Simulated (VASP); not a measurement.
# Pd (Fm-3m) in VASP: relaxation of cell and atoms with r2SCAN

Aim: the relaxation of cell and atoms of Pd with r2SCAN.

Program: VASP 6.6.1. These are calculated values, not measurements. Logs are shortened: lines on timing, memory, paths and dates and some standing lists are left out, and cuts for length are marked.

**1. The cell of the first run**

Symmetry: Fm-3m, No. 225, cubic system. Conventional cell: a = 3.907 Å, b = 3.907 Å, c = 3.907 Å, α = 90.00°, β = 90.00°, γ = 90.00°. Pd (site symmetry m-3m) has 12 Pd at 2.76 Å within 3.6 Å.

**2. Relaxation of cell and atoms, r2SCAN**

Input file POSCAR:

```
Pd
1.0
    3.9070211597      0.0000000000      0.0000000000
    0.0000000000      3.9070211597      0.0000000000
    0.0000000000      0.0000000000      3.9070211597
Pd
4
Direct
    0.0000000000      0.0000000000      0.0000000000
    0.0000000000      0.5000000000      0.5000000000
    0.5000000000      0.0000000000      0.5000000000
    0.5000000000      0.5000000000      0.0000000000
```

Input file INCAR.step1:

```
PREC = Accurate ; ENCUT = 600
ISMEAR = 0 ; SIGMA = 0.1
LREAL = False ; LASPH = True
NELM = 100 ; GGA = PE
ALGO = Normal ; EDIFF = 1E-4
LWAVE = True ; LCHARG = False
```

Input file INCAR.step2:

```
PREC = Accurate ; ENCUT = 600
EDIFF = 1E-6 ; ISMEAR = 0
SIGMA = 0.1 ; LREAL = False
LASPH = True ; NELM = 100
ALGO = Normal ; ISIF = 3
LWAVE = False ; LCHARG = False
METAGGA = R2SCAN ; LMIXTAU = True
IBRION = 2 ; NSW = 80
EDIFFG = -0.03 ; ISTART = 1
```

Input file KPOINTS:

```
regular mesh
0
Gamma
  6 6 6
```

Potentials or basis: VASP PAW PBE potentials, release 64 (Pd).

Run with:

```bash
$ cat potpaw_PBE.64/Pd/POTCAR > POTCAR
$ cp INCAR.step1 INCAR
$ mpirun -np 1 vasp_std > vasp.out
$ cp INCAR.step2 INCAR
$ mpirun -np 1 vasp_std > vasp.out
```

OUTCAR:

```text
PREC = Accurate
   ENCUT = 600
   EDIFF = 1E-6
   ISMEAR = 0
   LREAL = False
   LASPH = True
   NELM = 100
   ISIF = 3
   METAGGA = R2SCAN
   IBRION = 2
   NSW = 80
   EDIFFG = -0.03
   ISTART = 1

 ion  position               nearest neighbor table
   1  0.000  0.000  0.000-   2 2.76   3 2.76   4 2.76   2 2.76   3 2.76   2 2.76   4 2.76   2 2.76
                             3 2.76   4 2.76   3 2.76   4 2.76
   2  0.000  0.500  0.500-   1 2.76   3 2.76   4 2.76   1 2.76   4 2.76   1 2.76   3 2.76   1 2.76
                             3 2.76   4 2.76   4 2.76   3 2.76
   3  0.500  0.000  0.500-   1 2.76   2 2.76   4 2.76   1 2.76   4 2.76   2 2.76   4 2.76   4 2.76
                             1 2.76   2 2.76   1 2.76   2 2.76
   4  0.500  0.500  0.000-   1 2.76   2 2.76   3 2.76   2 2.76   3 2.76   1 2.76   3 2.76   3 2.76
                             1 2.76   2 2.76   2 2.76   1 2.76

  LATTYP: Found a simple cubic cell.
 ALAT       =     3.9070211597

  Lattice vectors:

 A1 = (   3.9070211597,   0.0000000000,   0.0000000000)
 A2 = (   0.0000000000,   3.9070211597,   0.0000000000)
 A3 = (   0.0000000000,   0.0000000000,   3.9070211597)

Analysis of symmetry for initial positions (statically):
=====================================================================
 Subroutine PRICEL returns following result:

  LATTYP: Found a face centered cubic cell.
 ALAT       =     3.9070211597

  Lattice vectors:

 A1 = (   1.9535105799,  -1.9535105799,   0.0000000000)
 A2 = (   1.9535105799,   0.0000000000,   1.9535105798)
 A3 = (   0.0000000000,  -1.9535105799,   1.9535105799)

   4 primitive cells build up your supercell.

 Routine SETGRP: Setting up the symmetry group for a
 simple cubic supercell.

 Subroutine GETGRP returns: Found 48 space group operations
 (whereof 48 operations were pure point group operations)
 out of a pool of 48 trial point group operations.

The static configuration has the point symmetry O_h .

Analysis of symmetry for dynamics (positions and initial velocities):
=====================================================================
 Subroutine PRICEL returns following result:

  LATTYP: Found a face centered cubic cell.
 ALAT       =     3.9070211597

  Lattice vectors:

 A1 = (   1.9535105799,  -1.9535105799,   0.0000000000)
 A2 = (   1.9535105799,   0.0000000000,   1.9535105798)
 A3 = (   0.0000000000,  -1.9535105799,   1.9535105799)

   4 primitive cells build up your supercell.

 Routine SETGRP: Setting up the symmetry group for a
 simple cubic supercell.

 Subroutine GETGRP returns: Found 48 space group operations
[... 86 lines left out ...]
 SYSTEM =  unknown system
   PREC   = accura    normal or accurate (medium, high low for compatibility)
   ISTART =      1    job   : 0-new  1-cont  2-samecut
   ICHARG =      0    charge: 1-file 2-atom 10-const
   ISPIN  =      1    spin polarized calculation?
   LNONCOLLINEAR =      F non collinear calculations
   LSORBIT =      F    spin-orbit coupling
   LASPH  =      T    aspherical Exc in radial PAW
   ENCUT  =  600.0 eV  44.10 Ry    6.64 a.u.   7.80  7.80  7.80*2*pi/ulx,y,z
   NELM   =    100;   NELMIN=  2; NELMDL=  0     # of ELM steps
   EDIFF  = 0.1E-05   stopping-criterion for ELM
   LREAL  =      F    real-space projection
   EDIFFG = -.3E-01   stopping-criterion for IOM
   NSW    =     80    number of steps for IOM
   IBRION =      2    ionic relax: 0-MD 1-quasi-New 2-CG
   NFREE  =      1    steps in history (QN), initial steepest desc. (CG)
   ISIF   =      3    stress and relaxation
   ISYM   =      2    0-nonsym 1-usesym 2-fastsym
   POTIM  = 0.5000    time-step for ionic-motion
   TEBEG  =    0.0;   TEEND  =   0.0 temperature during run
   PSTRESS=    0.0 pullay stress
   NELECT =      40.0000    total number of electrons
   NUPDOWN=      -1.0000    fix difference up-down
   EMIN   =  10.00;   EMAX   =-10.00  energy-range for DOS
   EFERMI =   0.00;   METHOD = LEGACY
   ISMEAR =     0;   SIGMA  =   0.10  broadening in eV -4-tet -1-fermi 0-gaus
   EFERMI_NEDOS =   21; number of points for ismear=-14 and -15
   IALGO  =     38    algorithm
   IMIX   =      4    mixing-type and parameters
     AMIX     =   0.40;   BMIX     =  1.00
     AMIX_MAG =   1.60;   BMIX_MAG =  1.00
  volume/ion in A,a.u.               =      14.91       100.62
  Fermi-wavevector in a.u.,A,eV,Ry     =   1.433009  2.707995 27.939784  2.053516
  Thomas-Fermi vector in A             =   2.552575
   LORBIT       =      0    0 simple, 1 ext, 2 COOP (PROOUT), +10 PAW based schemes
   METAGGA = R2SCAN    functional components
   LHFCALC =     F    Hartree Fock is set to
   AEXX    =    0.0000 exact exchange contribution
   IVDW    =     0    specifies the selected vdW correction
   LEPSILON=     F    determine dielectric tensor
   LRPA    =     F    only Hartree local field effects (RPA)
 conjugate gradient relaxation of ions
 non-spin polarized calculation
 Gauss-broadening in eV      SIGMA  =   0.10
  energy-cutoff  :      600.00
  volume of cell :       59.64
 maximum number of plane-waves:      2011
 NGX is ok and might be reduce to    32

--------------------------------------- Ionic step        1  -------------------------------------------

 number of electron      40.0000014 magnetization

 Free energy of the ion-electron system (eV)
  ---------------------------------------------------
  ext. energy  EPLUGINS =         0.00000000
  ---------------------------------------------------
  free energy    TOTEN  =       -91.80810465 eV

  energy without entropy =      -91.74408633  energy(sigma->0) =      -91.77609549

------------------------ aborting loop because EDIFF is reached ----------------------------------------

  FORCE on cell =-STRESS in cart. coord.  units (eV):
  Direction    XX          YY          ZZ          XY          YZ          ZX
  --------------------------------------------------------------------------------------
  -------------------------------------------------------------------------------------
  Total        0.2569494      0.2569494      0.2569494      0.0000000      0.0000000      0.0000000
  in kB        6.9027309      6.9027309      6.9027309      0.0000000      0.0000000      0.0000000
  external PRESSURE =       6.9027309 kB  Pullay stress =       0.0000000 kB
[... 63 lines left out ...]
--------------------------------------- Ionic step        3  -------------------------------------------

 number of electron      40.0000014 magnetization

 Free energy of the ion-electron system (eV)
  ---------------------------------------------------
  ext. energy  EPLUGINS =         0.00000000
  ---------------------------------------------------
  free energy    TOTEN  =       -91.80853164 eV

  energy without entropy =      -91.74433711  energy(sigma->0) =      -91.77643438

 E-fermi :   9.3377     XC(G=0): -14.0330

 val. band max:        9.3312780294   @ k =   0.3333   0.1667   0.1667
 cond. band min:       9.3379194577   @ k =   0.5000   0.1667   0.0000
 fundamental gap:      0.0066414283
 Fermi energy:         9.3377387985

 k-point     1 :       0.0000    0.0000    0.0000
  band No.  band energies     occupation
      1       2.2902      2.00000
      2       3.9448      2.00000
      3       3.9448      2.00000
      4       3.9448      2.00000
      5       4.2108      2.00000
      6       4.2108      2.00000
[... 560 lines left out ...]
  FREE ENERGIE OF THE ION-ELECTRON SYSTEM (eV)
  ---------------------------------------------------
  free  energy   TOTEN  =       -91.8085316376 eV

  energy  without entropy=      -91.7443371135  energy(sigma->0) =      -91.77643438

 reached required accuracy - stopping structural energy minimisation
```

Run time: 5 min. Hardware: 1 thread of AMD EPYC 7R43 (Zen 3), shared host; peak memory 0.17 GiB.

Results:

```yaml
Free_energy: -91.8085 eV
Relaxed_volume: 14.96 Å³/atom
Relaxed_cell: a = 3.912 Å, b = 3.912 Å, c = 3.912 Å, α = 90.00°, β = 90.00°, γ = 90.00°
Space_group_after_relaxing_to_0.1_Å: Fm-3m (No. 225)
Energy_gained_by_relaxing: 0.1 meV/atom
Ionic_steps: 3
Pressure_after_relaxing: 0.0 GPa
Band_gap_on_the_k_mesh: zero (bands 20 and 21 overlap by 0.50 eV)
```

Step by step:
```csv
step,energy change (eV),largest force (eV/Å),pressure (GPa),volume (Å³)
1,0.0000,0.0000,0.69,59.64
2,0.0008,0.0000,-1.08,60.20
3,-0.0004,0.0000,0.03,59.85
```

Final structure:
```yaml
crystal:
  lattice:
    - [3.91153, 0.00000, 0.00000]
    - [0.00000, 3.91153, 0.00000]
    - [0.00000, 0.00000, 3.91153]
  atoms:
    - { symbol: Pd, position: [0.00000, 0.00000, 0.00000] }
    - { symbol: Pd, position: [0.00000, 0.50000, 0.50000] }
    - { symbol: Pd, position: [0.50000, 0.00000, 0.50000] }
    - { symbol: Pd, position: [0.50000, 0.50000, 0.00000] }
```

Caveat: the PAW data sets were made with another functional, which shifts forces and pressure a little.
